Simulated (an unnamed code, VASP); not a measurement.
One calculation of NbAg3Te3, two programs

The input INCAR:

```
PREC     = Accurate       # precision mode
ENCUT    = 600            # plane-wave cutoff, eV
EDIFF    = 1E-7           # SCF threshold, eV
ISMEAR   = 0              # smearing method
SIGMA    = 0.2            # smearing width, eV
LREAL    = False          # projectors in reciprocal space
LASPH    = True           # aspherical terms in the spheres
NELM     = 100            # most SCF steps
ALGO     = Fast           # electronic algorithm
ISIF     = 3              # what is computed and relaxed
LWAVE    = False          # write WAVECAR
LCHARG   = False          # write CHGCAR
GGA      = PE             # functional
IBRION   = 2              # ionic algorithm
NSW      = 36             # ionic steps
EDIFFG   = -0.08          # ionic threshold
```

KPOINTS

```
regular mesh
0
Gamma
  3 3 4
```

File POSCAR:

```
NbAg3Te3
1.0
    7.1470945900      0.0000000000      0.0000000000
   -3.5735472900      6.1895654800      0.0000000000
    0.0000000000      0.0000000000      4.3287280400
Nb Ag Te
1 3 3
Direct
    0.0000000000      0.0000000000      0.5000000000
    0.3333333300      0.6666666700      0.0000000000
    0.6666666700      0.3333333300      0.0000000000
    0.0000000000      0.0000000000      0.0000000000
    0.5000000000      0.0000000000      0.0000000000
    0.0000000000      0.5000000000      0.0000000000
    0.5000000000      0.5000000000      0.0000000000
```

Input for the unnamed code:

```yaml
crystal:
  lattice:
    - [7.14709459, 0.0, 0.0]
    - [-3.57354729, 6.18956548, 0.0]
    - [0.0, 0.0, 4.32872804]
  atoms:
    - { symbol: Nb, position: [0.0, 0.0, 0.5] }
    - { symbol: Ag, position: [0.33333333, 0.66666667, 0.0] }
    - { symbol: Ag, position: [0.66666667, 0.33333333, 0.0] }
    - { symbol: Ag, position: [0.0, 0.0, 0.0] }
    - { symbol: Te, position: [0.5, 0.0, 0.0] }
    - { symbol: Te, position: [0.0, 0.5, 0.0] }
    - { symbol: Te, position: [0.5, 0.5, 0.0] }
basis:
  ecutwfc: 420
kpoints:
  mp_grid: { grid: [3, 3, 4] }
hamiltonian:
  xc: pbe
scf:
  occupations: { method: gaussian, width: 0.2 }
  lower_state_search: "off"
output:
  forces: true
  stress: true
  eigenvalues: true
relax:
  adjacent_minimum: "off"
  f_tol: 0.08
  max_steps: 16
  cell: { stress_tol: 0.8 }
```

Alike in both runs: task relaxation of cell and atoms; functional PBE; k mesh 3 × 3 × 4; occupations gaussian, width 0.2 eV; no spin polarisation.

```csv
,VASP,unnamed code
version,VASP 6.6.1,unnamed code
potentials or method,"VASP PAW PBE potentials, release 64 (Nb_sv, Ag, Te), cutoff 600 eV","scalar-relativistic, plane waves, PAW"
valence electrons in the cell,64,118
```

|  | VASP | unnamed code | unnamed code less VASP |
| --- | --- | --- | --- |
| gap on the k mesh at the Fermi level, each at its own relaxed structure (eV) | none | none | - |
| relaxed volume (Å³/atom) | 49.84 | 49.82 | -0.019 |
| relaxed cell length with the largest relative difference (Å) | 5.053 | 5.050 | -0.0028 |

A gap of «none» marks a metal or a gap that the smearing closes. VASP's potentials hold 64 valence electrons a cell and the unnamed code's 118, so a difference there can come from the potentials and not from the codes.

The k mesh is coarse, so the values compare programs but aren't converged. Spin-orbit coupling is off throughout. Noted on VASP's run: the volume moved by over 15 %.

Time and hardware:

|  | unnamed code | VASP |
| --- | --- | --- |
| wall time | 104 s | not given |
| run on | 1 thread | 1 core |
| processor | AMD EPYC 7R43 (Zen 3) | AMD EPYC 7R13 (Zen 3) |
| launch command | `dft run input.yaml --threads 1 --pin off --max-ram 2560MiB --backend cpu --events-out ev --progress --plain --runs-dir out` | `mpirun -np 1 vasp_std > vasp.out` |

Each time is that of a single run on a shared host, so it is rough. The unnamed code's time covers its whole relaxation, of 10 steps. The unnamed code was a development build. These times show the scale of the cost.
